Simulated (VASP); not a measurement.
# WSe2 in VASP: further runs, part 2 of 2

VASP 6.6.1. The steps go on from the part before.

### Step 3. Single point, r2SCAN

File POSCAR:

```
WSe2
1.0
    3.2499273810      0.0000000287      0.0000000000
   -1.6249637154      2.8145196581      0.0000000000
    0.0000000000      0.0000000000     12.8261208300
W Se
2 4
Direct
    0.6659679265      0.3340320735      0.7500000000
    0.3340320735      0.6659679265      0.2500000000
    0.3338371764      0.6659531388      0.8825710130
    0.6659531388      0.3338371764      0.3825710130
    0.3340468612      0.6661628236      0.6174289870
    0.6661628236      0.3340468612      0.1174289870
```

File INCAR.step1:

```
SYSTEM = WSe2
  PREC = Accurate
  ENCUT = 550
  ISMEAR = -1
  SIGMA = 0.01
  LREAL = .FALSE.
  LASPH = .TRUE.
  NELM = 120
  NBANDS = 35
  GGA = PE
  ALGO = Normal
  EDIFF = 1E-5
  LWAVE = .TRUE.
  LCHARG = .FALSE.
  GGA_COMPAT = .FALSE.
```

File INCAR.step2:

```
SYSTEM = WSe2
  PREC = Accurate
  ENCUT = 550
  EDIFF = 1E-6
  ISMEAR = -1
  SIGMA = 0.01
  LREAL = .FALSE.
  LASPH = .TRUE.
  NELM = 120
  ALGO = Normal
  ISIF = 2
  LWAVE = .FALSE.
  LCHARG = .FALSE.
  METAGGA = R2SCAN
  LMIXTAU = .TRUE.
  NBANDS = 35
  ISTART = 1
  GGA_COMPAT = .FALSE.
```

File KPOINTS:

```
Automatic mesh
0
Gamma
  3 3 1
  0.25 0.25 0.25
```

Potentials or basis: VASP PAW PBE potentials, release 64 (W_sv, Se).

Started as:

```bash
$ cat potpaw_PBE.64/W_sv/POTCAR potpaw_PBE.64/Se/POTCAR > POTCAR
$ cp INCAR.step1 INCAR
$ mpirun -np 1 vasp_std > vasp.out
$ cp INCAR.step2 INCAR
$ mpirun -np 1 vasp_std > vasp.out
```

OUTCAR:

```text
SYSTEM = WSe2
   PREC = Accurate
   ENCUT = 550
   EDIFF = 1E-6
   ISMEAR = -1
   LREAL = .FALSE.
   LASPH = .TRUE.
   NELM = 120
   ISIF = 2
   METAGGA = R2SCAN
   ISTART = 1

 ion  position               nearest neighbor table
   1  0.666  0.334  0.750-   3 2.53   5 2.53   3 2.53   5 2.53   5 2.54   3 2.54
   2  0.334  0.666  0.250-   6 2.53   4 2.53   6 2.53   4 2.53   4 2.54   6 2.54
   3  0.334  0.666  0.883-   1 2.53   1 2.53   1 2.54
   4  0.666  0.334  0.383-   2 2.53   2 2.53   2 2.54
   5  0.334  0.666  0.617-   1 2.53   1 2.53   1 2.54
   6  0.666  0.334  0.117-   2 2.53   2 2.53   2 2.54

  LATTYP: Found a hexagonal cell.
 ALAT       =     3.2499273810
 C/A-ratio  =     3.9465869007

  Lattice vectors:

 A1 = (   3.2499273810,   0.0000000287,   0.0000000000)
 A2 = (  -1.6249637154,   2.8145196581,   0.0000000000)
 A3 = (   0.0000000000,   0.0000000000,  12.8261208300)

Analysis of symmetry for initial positions (statically):
=====================================================================
 Subroutine PRICEL returns:
 Original cell was already a primitive cell.

[... 183 lines left out ...]
 fundamental gap:      1.8107746460
 Fermi energy:         6.2986213212

 k-point     1 :       0.0833    0.0833    0.2500
  band No.  band energies     occupation
      1     -69.8222      2.00000
      2     -69.8222      2.00000
      3     -33.4157      2.00000
      4     -33.4156      2.00000
      5     -33.3268      2.00000
      6     -33.3268      2.00000
[... 901 lines left out ...]
     34      11.3376      0.00000
     35      12.7929      0.00000

 [... further k-points ...]

------------------------ aborting loop because EDIFF is reached ----------------------------------------

  FORCE on cell =-STRESS in cart. coord.  units (eV):
  Direction    XX          YY          ZZ          XY          YZ          ZX
  --------------------------------------------------------------------------------------
  -------------------------------------------------------------------------------------
  Total        3.4430433      3.3431943      0.6902177     -0.0864717      0.0158833      0.0091703
  in kB       47.0196929     45.6561123      9.4259118     -1.1808954      0.2169095      0.1252330
  external PRESSURE =      34.0339057 kB  Pullay stress =       0.0000000 kB

 VOLUME and BASIS-vectors are now :
 -----------------------------------------------------------------------------
  energy-cutoff  :      550.00
  volume of cell :      117.32
      direct lattice vectors                 reciprocal lattice vectors
     3.249927381  0.000000029  0.000000000     0.307699181  0.177650209  0.000000000
    -1.624963715  2.814519658  0.000000000    -0.000000003  0.355300412  0.000000000
     0.000000000  0.000000000 12.826120830     0.000000000  0.000000000  0.077965896

 POSITION                                       TOTAL-FORCE (eV/Angst)
 -----------------------------------------------------------------------------------
      1.62156      0.94014      9.61959         0.115752     -0.066829     -0.000000
      0.00341      1.87438      3.20653        -0.115752      0.066829     -0.000000
      0.00280      1.87434     11.31996        -0.056620      0.036107     -0.300473
      1.62183      0.93959      4.90690         0.059580     -0.030981     -0.300473
      0.00314      1.87493      7.91922        -0.059580      0.030981      0.300473
      1.62217      0.94018      1.50616         0.056620     -0.036107      0.300473
 -----------------------------------------------------------------------------------
    total drift:                                0.000000      0.000000      0.000000

  FREE ENERGIE OF THE ION-ELECTRON SYSTEM (eV)
  ---------------------------------------------------
  free  energy   TOTEN  =      -163.4456604582 eV

  energy  without entropy=     -163.4456604582  energy(sigma->0) =     -163.44566046
```

OUTCAR.step1:

```text
SYSTEM = WSe2
   PREC = Accurate
   ENCUT = 550
   ISMEAR = -1
   LREAL = .FALSE.
   LASPH = .TRUE.
   NELM = 120
[... 1150 lines left out ...]
      1.62183      0.93959      4.90690         0.058458     -0.030403      0.074394
      0.00314      1.87493      7.91922        -0.058458      0.030403     -0.074394
      1.62217      0.94018      1.50616         0.055558     -0.035425     -0.074394
 -----------------------------------------------------------------------------------
    total drift:                                0.000000      0.000000      0.000000

  FREE ENERGIE OF THE ION-ELECTRON SYSTEM (eV)
  ---------------------------------------------------
  free  energy   TOTEN  =       -43.0540442140 eV

  energy  without entropy=      -43.0540442140  energy(sigma->0) =      -43.05404421
```

OSZICAR.step1:

```text
N       E                     dE             d eps       ncg     rms          rms(c)
DAV:   1     0.518343828679E+03    0.51834E+03   -0.28925E+04  2276   0.153E+03
DAV:   2    -0.126155183677E+02   -0.53096E+03   -0.51364E+03  2443   0.405E+02
DAV:   3    -0.442505887049E+02   -0.31635E+02   -0.31084E+02  2586   0.927E+01
DAV:   4    -0.449491162777E+02   -0.69853E+00   -0.69483E+00  2502   0.139E+01
DAV:   5    -0.449573519921E+02   -0.82357E-02   -0.82266E-02  2517   0.168E+00    0.303E+01
DAV:   6    -0.434442953667E+02    0.15131E+01   -0.56381E+00  2288   0.160E+01    0.109E+01
DAV:   7    -0.432262193582E+02    0.21808E+00   -0.26566E+00  2223   0.799E+00    0.555E+00
DAV:   8    -0.430528460210E+02    0.17337E+00   -0.36572E-01  2257   0.428E+00    0.131E+00
DAV:   9    -0.430561175628E+02   -0.32715E-02   -0.63379E-02  2437   0.122E+00    0.971E-01
DAV:  10    -0.430540839754E+02    0.20336E-02   -0.14247E-02  2286   0.822E-01    0.143E-01
DAV:  11    -0.430541064946E+02   -0.22519E-04   -0.17846E-03  2297   0.278E-01    0.198E-01
DAV:  12    -0.430540526563E+02    0.53838E-04   -0.65167E-05  2198   0.528E-02    0.124E-01
DAV:  13    -0.430540437220E+02    0.89343E-05   -0.10372E-04  2342   0.639E-02    0.984E-03
DAV:  14    -0.430540442140E+02   -0.49200E-06   -0.54721E-06  1254   0.139E-02
   1 F= -.43054044E+02 E0= -.43054044E+02  d E =0.000000E+00
```

Wall time 15 min (1 thread of Intel Xeon 8259CL, shared host); peak memory 0.36 GiB.

Results:

```
Free energy            : -163.4457 eV
Pressure               : 3.4 GPa
Largest force          : 0.308 eV/Å
Band gap on the k mesh : 1.81 eV (least direct gap 2.25 eV)
```

Forces in eV/Å, atoms in the order of the input:
```
W    0.116 -0.067  0.000
W   -0.116  0.067  0.000
Se  -0.057  0.036 -0.300
Se   0.060 -0.031 -0.300
Se  -0.060  0.031  0.300
Se   0.057 -0.036  0.300
```

Stress tensor (GPa, compression positive):
```
 4.70 -0.12  0.01
-0.12  4.57  0.02
 0.01  0.02  0.94
```

Levels at points of the mesh, in eV from the valence-band top:
```csv
k point,band 24,band 25,band 26,band 27,band 28,band 29
"(0.08, 0.08, 0.25)",-0.86,-0.21,0.00,2.61,2.91,3.07
```

Caveat: the cell stands under pressure; the PAW data sets were made with another functional, which shifts forces and pressure a little; spin-orbit coupling is left out, which moves the levels of the heavy elements; a shifted mesh leaves out Γ, where band edges can lie. A k mesh can miss the band edges.

### Step 4. Single point, PBE

File INCAR:

```
SYSTEM = WSe2
PREC = Accurate ; ENCUT = 500
EDIFF = 1E-6 ; ISMEAR = -1
SIGMA = 0.01 ; LREAL = .FALSE.
LASPH = .TRUE. ; NELM = 120
ALGO = Normal ; ISIF = 2
LWAVE = .FALSE. ; LCHARG = .FALSE.
GGA = PE ; NBANDS = 35
GGA_COMPAT = .FALSE.
```

File KPOINTS:

```
Automatic mesh
0
Gamma
  6 6 2
  0.5 0.5 0.5
```

POSCAR is that of step 3.

Started as:

```bash
$ cat potpaw_PBE.64/W_sv/POTCAR potpaw_PBE.64/Se/POTCAR > POTCAR
$ mpirun -np 1 vasp_std > vasp.out
```

Run time: 5.7 min. Hardware: 1 thread of Intel Xeon 8259CL, shared host; peak memory 0.34 GiB.

The run converged. Its results:

* Free energy: -43.0185 eV
* Pressure: 5.4 GPa
* Largest force: 0.136 eV/Å
* Band gap on the k mesh: 1.36 eV (least direct gap 2.05 eV)

Forces on the atoms (eV/Å):
```
W    0.118 -0.068  0.000
W   -0.118  0.068  0.000
Se  -0.058  0.037 -0.049
Se   0.061 -0.032 -0.049
Se  -0.061  0.032  0.049
Se   0.058 -0.037  0.049
```

Stress tensor (GPa, compression positive):
```
 6.26 -0.13  0.01
-0.13  6.11  0.02
 0.01  0.02  3.86
```

Levels at points of the mesh, in eV from the valence-band top:
```
           k point  band 23  band 24  band 25  band 26  band 27  band 28  band 29  band 30
(0.08, 0.08, 0.25)    -1.23    -1.12    -0.47    -0.31     2.14     2.42     2.63     2.67
```

Caveat: the cell stands under pressure; spin-orbit coupling is left out, which moves the levels of the heavy elements; a shifted mesh leaves out Γ, where band edges can lie. A k mesh can miss the band edges.

### Step 5. Overview

| level | potentials or basis | k mesh | cutoff (eV) | gap on the mesh (eV) | pressure (GPa) | largest force (eV/Å) |
| --- | --- | --- | --- | --- | --- | --- |
| LDA | VASP PAW LDA potentials, release 64 (W_sv, Se) | 3 × 3 × 1, shifted | 500 | 1.61 | -2.3 | 0.38 |
| r2SCAN | VASP PAW PBE potentials, release 64 (W_sv, Se) | 3 × 3 × 1, shifted | 550 | 1.81 | 3.4 | 0.31 |
| PBE | VASP PAW PBE potentials, release 64 (W_sv, Se) | 6 × 6 × 2, shifted | 500 | 1.36 | 5.4 | 0.14 |

Alike in all rows: task single point; no spin polarisation; cell as given; smearing fermi-dirac 0.01 eV.

Caveats: spin-orbit coupling is left out, which moves the levels of the heavy elements; a shifted mesh leaves out Γ, where band edges can lie; the cell stands under pressure (at least some runs); the PAW data sets were made with another functional, which shifts forces and pressure a little (at least some runs).

Total energies depend on the potentials used, so only differences within one code and one set of settings carry meaning.
